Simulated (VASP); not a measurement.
A run of VASP 6.6.1:

File INCAR:

```
ALGO = Normal ; EDIFF = 1E-6
ENCUT = 600 ; GGA = PE
GGA_COMPAT = F ; ISIF = 2
ISMEAR = 0 ; LASPH = T
LCHARG = T ; LELF = T
LREAL = F ; LVHAR = T
LWAVE = F ; NBANDS = 60
NELM = 120 ; PREC = Accurate
SIGMA = 0.02
```

The input KPOINTS:

```
k-points
0
Gamma
  6 6 2
```

File POSCAR:

```
ZrO2
1.0
    4.0311985999      0.0000000000      0.0000000000
    0.0000000000      4.0311985999      0.0000000000
    0.0000000000      0.0000000000     10.7604095656
Zr O
4 8
Direct
    0.0000000000      0.0000000000      0.0000000000
    0.0000000000      0.5000000000      0.2500000000
    0.5000000000      0.5000000000      0.5000000000
    0.5000000000      0.0000000000      0.7500000000
    0.5000000000      0.5000000000      0.2988187034
    0.0000000000      0.0000000000      0.2011812966
    0.0000000000      0.5000000000      0.4511812966
    0.0000000000      0.5000000000      0.0488187034
    0.0000000000      0.0000000000      0.7988187034
    0.5000000000      0.5000000000      0.7011812966
    0.5000000000      0.0000000000      0.9511812966
    0.5000000000      0.0000000000      0.5488187034
```

Potentials or basis: VASP PAW PBE potentials, release 64 (Zr_sv, O).

Launch:

```bash
$ cat potpaw_PBE.64/Zr_sv/POTCAR potpaw_PBE.64/O/POTCAR > POTCAR
$ mpirun -np 1 vasp_std > vasp.out
```

Hardware: 1 thread of Oxide Virtual Turin-like Processor, on a shared host.

How long does it take, and how much memory?

Run time: 3.5 min on 1 thread of Oxide Virtual Turin-like Processor (shared host), peak memory 0.35 GiB. Counts: scf iterations 15, k points 20.
